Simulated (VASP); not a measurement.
Here is a VASP 6.6.1 calculation.

The input INCAR:

```
SYSTEM = Rh
ALGO = Normal ; EDIFF = 1E-7
EDIFFG = -0.05 ; ENCUT = 500
GGA_COMPAT = .False. ; IBRION = 2
ISIF = 3 ; ISMEAR = 0
LASPH = .True. ; LCHARG = .False.
LREAL = .False. ; LWAVE = .False.
NELM = 120 ; NELMIN = 4
NSW = 100 ; PREC = Accurate
SIGMA = 0.1
```

Contents of KPOINTS:

```
k-points
0
Gamma
  9 9 4
  0 0 0
```

The input POSCAR:

```
Rh
1.0
    2.7309790422      0.0000000000      0.0000000000
   -1.3654895211      2.3650972278      0.0000000000
    0.0000000000      0.0000000000      4.4284890000
Rh
2
Direct
    0.6666666700      0.3333333300      0.7500000000
    0.3333333300      0.6666666700      0.2500000000
```

Potentials or basis: VASP PAW LDA potentials, release 64 (Rh_pv).

The run is started by

```console
$ cat potpaw_LDA.64/Rh_pv/POTCAR > POTCAR
$ mpirun -np 1 vasp_std > vasp.out
```

(1) Predict the relaxed cell.

(2) What does it give for the space group after relaxing (to 0.1 Å)?

(3) Predict the band gap on the k mesh.

Answers

(1) a = 2.666 Å, b = 2.666 Å, c = 4.316 Å, α = 90.00°, β = 90.00°, γ = 120.00°.

(2) P6_3/mmc (No. 194).

(3) zero (bands 15 and 16 overlap by 2.23 eV).

Run time: the LDA cell relaxation behind this (2 atoms in its input) took 46 s of wall time on one MPI rank of Intel Xeon 8481C. The host was shared, so the time is rough.
